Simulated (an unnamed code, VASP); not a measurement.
## Two plane-wave programs on Al13Cu11

```
CELL_PARAMETERS angstrom
7.83003 -0.23034 -0.64232
-0.20548 7.02146 0.57059
-0.69308 0.58414 6.36249
ATOMIC_POSITIONS crystal
Al 0.09710 0.65170 0.88416
Al 0.58430 0.46863 0.21812
Al 0.57539 0.98795 0.89161
Al 0.61111 0.89041 0.50127
Al 0.07300 0.27508 0.56444
Al 0.62698 0.36762 0.85178
Al 0.30077 0.25553 0.96498
Al 0.83391 0.56499 0.55375
Al 0.80731 0.15196 0.21943
Al 0.16716 0.70057 0.47155
Al 0.41639 0.20320 0.50406
Al 0.96754 0.97793 0.94696
Al 0.35033 0.83370 0.16707
Cu 0.94378 0.91512 0.55609
Cu 0.41804 0.64615 0.86172
Cu 0.24966 0.96885 0.75333
Cu 0.15160 0.06972 0.28613
Cu 0.47163 0.56464 0.51939
Cu 0.74843 0.20547 0.58344
Cu 0.96055 0.33169 0.90950
Cu 0.92084 0.50793 0.21153
Cu 0.75707 0.70262 0.86022
Cu 0.23750 0.45299 0.23697
Cu 0.75093 0.80120 0.21116
```

Alike in both runs: task single point; functional PBE; k mesh 5 × 5 × 6; occupations gaussian, width 0.1 eV; no spin polarisation.

|  | VASP | unnamed code |
| --- | --- | --- |
| version | VASP 6.6.1 | unnamed code |
| potentials or method | VASP PAW PBE potentials, release 64 (Al, Cu) | scalar-relativistic, plane waves, PAW |
| plane-wave cutoff (eV) | 520 | 420 |
| valence electrons in the cell | 160 | 248 |

|  | VASP | unnamed code | unnamed code less VASP |
| --- | --- | --- | --- |
| gap on the k mesh at the Fermi level (eV) | none | none | - |
| rms of the force components (eV/Å) | 0.047 | 0.044 | -0.0027 |

Atom by atom the forces differ by 0.007 eV/Å (rms over components). A gap of «none» marks a metal or a gap that the smearing closes. VASP's potentials hold 160 valence electrons a cell and the unnamed code's 248, so a difference there can come from the potentials and not from the codes.

Time and hardware:

|  | VASP | unnamed code |
| --- | --- | --- |
| wall time | not given | 236 s |
| run on | 1 MPI rank | 2 threads |
| processor | AMD EPYC 7R13 (Zen 3) | Intel Xeon 6975P-C (Granite Rapids) |
| GPUs | 1 NVIDIA H100 GPU | none |
| launch command | `mpirun -np 1 vasp_std > vasp.out` | `dft run input.yaml --threads 2 --pin off --max-ram 5120MiB --backend cpu --events-out ev --progress --plain --runs-dir out` |

Each time is that of a single run on a host shared with other jobs, which can slow it. A run may also have computed things that aren't shown. The unnamed code was a development build. These times show the scale of the cost.
